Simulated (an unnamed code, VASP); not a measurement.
## TiSi2: VASP beside the unnamed code

```xyz
3
Lattice="-1.4278 1.6547 4.0626 1.4278 -1.6547 4.0626 1.4278 1.6547 -4.0626" Properties=species:S:1:pos:R:3 pbc="T T T"
Ti    0.0000    0.0000    0.0000
Si    0.0000    0.0000    2.7379
Si    0.0000    0.0000    5.3872
```

Alike in both runs: task single point; functional LDA; k mesh 18 × 18 × 18; occupations gaussian, width 0.15 eV; no spin polarisation.

|  | VASP | unnamed code |
| --- | --- | --- |
| version | VASP 6.6.1 | unnamed code |
| potentials or method | VASP PAW LDA potentials, release 64 (Ti_sv, Si) | scalar-relativistic, plane waves, PAW |
| plane-wave cutoff (eV) | 520 | 520 |
| valence electrons in the cell | 20 | 20 |

The unnamed code gave:

* gap on the k mesh at the Fermi level (eV): none
* pressure (GPa): 10.3
* traceless stress, the component that is largest in VASP (GPa): 1.81
* rms of the force components (eV/Å): 0.314

What did VASP give for the same quantities?

gap on the k mesh at the Fermi level (eV): none; pressure (GPa): 10.5; traceless stress, the component that is largest in VASP (GPa): 1.84; rms of the force components (eV/Å): 0.316.

The unnamed code warns that its potentials were made for another functional, while VASP's fit it. LDA's correlation is that of Perdew and Zunger in VASP and of Perdew and Wang (1992) in the unnamed code. Atom by atom the forces differ by 0.002 eV/Å (rms over components). A gap of «none» marks a metal or a gap that the smearing closes.

How long it took:

- unnamed code: 31 s of wall time on 2 threads of an Arm Neoverse N1, started by `dft run input.yaml --threads 2 --pin off --max-ram 4096MiB --backend cpu --events-out ev --progress --plain --runs-dir out`.

Each time is that of a single run on a host shared with other jobs, which can slow it. A time includes anything else that the run computed. The unnamed code was a development build. These times show the scale of the cost.
